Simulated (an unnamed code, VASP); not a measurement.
## One calculation of Te, two programs

The input POSCAR:

```
Te
1.0
    4.4712579894      0.0000000000      0.0000000000
   -2.2356289947      3.8722230057      0.0000000000
    0.0000000000      0.0000000000      5.9487466900
Te
3
Direct
    0.2641920554      0.0000000000      0.3333333333
    0.0000000000      0.2641920554      0.6666666667
    0.7358079446      0.7358079446      0.0000000000
```

File INCAR.step1:

```
ALGO = Normal ; EDIFF = 1E-5
ENCUT = 520 ; GGA = PE
ISIF = 2 ; ISMEAR = 0
KPAR = 2 ; LASPH = T
LCHARG = F ; LREAL = F
LWAVE = T ; NBANDS = 16
NELM = 60 ; PREC = Accurate
SIGMA = 0.01
```

File INCAR.step2:

```
AEXX = 0.25 ; ALGO = Normal
EDIFF = 1E-6 ; ENCUT = 520
GGA = PE ; ISIF = 2
ISMEAR = 0 ; ISTART = 1
KPAR = 2 ; LASPH = T
LCHARG = F ; LHFCALC = T
LREAL = F ; LWAVE = F
NBANDS = 16 ; NELM = 60
PREC = Accurate ; PRECFOCK = Normal
SIGMA = 0.01
```

Contents of KPOINTS:

```
k-points
0
Gamma
  6 6 4
```

Input for the unnamed code:

```yaml
crystal:
  lattice:
    - [4.4712579894, 0.0, 0.0]
    - [-2.2356289947, 3.8722230057, 0.0]
    - [0.0, 0.0, 5.94874669]
  atoms:
    - { symbol: Te, position: [0.2641920554, 0.0, 0.3333333333] }
    - { symbol: Te, position: [0.0, 0.2641920554, 0.6666666667] }
    - { symbol: Te, position: [0.7358079446, 0.7358079446, 0.0] }
kpoints:
  mp_grid: { grid: [6, 6, 4] }
  band_path:
    path:
      - [0.0, 0.0, 0.0]
      - [0.5, 0.0, 0.0]
      - [0.3333333333, 0.3333333333, 0.0]
      - [0.0, 0.0, 0.5]
      - [0.5, 0.0, 0.5]
      - [0.3333333333, 0.3333333333, 0.5]
      - [0.333333, 0.333333, 0.470052]
    npoints: 1
hamiltonian:
  xc: pbe0
scf:
  occupations: { method: fixed }
  n_extra_bands: 4
output:
  forces: true
  stress: true
  eigenvalues: true
  write_density: true
  write_potential: true
  elf: true
  volumetric_format: npy
```

Alike in both runs: task single point; functional PBE0; k mesh 6 × 6 × 4; no spin polarisation.

|  | VASP | unnamed code |
| --- | --- | --- |
| version | VASP 6.6.1 | unnamed code |
| potentials or method | VASP PAW PBE potentials, release 64 (Te) | plane waves, PAW |
| plane-wave cutoff (eV) | 520 | 420 |
| occupations | gaussian, width 0.01 eV | fixed |
| valence electrons in the cell | 18 | 48 |

|  | VASP | unnamed code | unnamed code less VASP |
| --- | --- | --- | --- |
| gap on the k mesh at the Fermi level (eV) | 1.16 | 1.18 | +0.015 |
| pressure (GPa) | -0.8 | -0.3 | +0.53 |
| traceless stress, the component that is largest in VASP (GPa) | -0.92 | -0.79 | +0.129 |
| rms of the force components (eV/Å) | 0.186 | 0.176 | -0.0103 |

Atom by atom the forces differ by 0.010 eV/Å (rms over components). VASP's potentials hold 18 valence electrons a cell and the unnamed code's 48, so a difference there can come from the potentials and not from the codes. The unnamed code's warnings: stress exchange threshold loose, stress scf threshold loose.

Neither program's run includes spin-orbit coupling.

How long it took:

|  | unnamed code | VASP |
| --- | --- | --- |
| wall time | 6.5 min | not given |
| run on | 2 threads | 2 cores (one MPI rank each) |
| processor | Arm Neoverse N1 | AMD EPYC 7R13 (Zen 3) |
| launch command | `dft run input.yaml --threads 2 --pin off --max-ram 2211MiB --backend cpu --events-out ev --progress --plain --runs-dir out` | `mpirun -np 2 vasp_std > vasp.out` |

Each run was timed once on a host shared with other jobs, which can slow it. A time includes anything else that the run computed. The unnamed code was a development build.
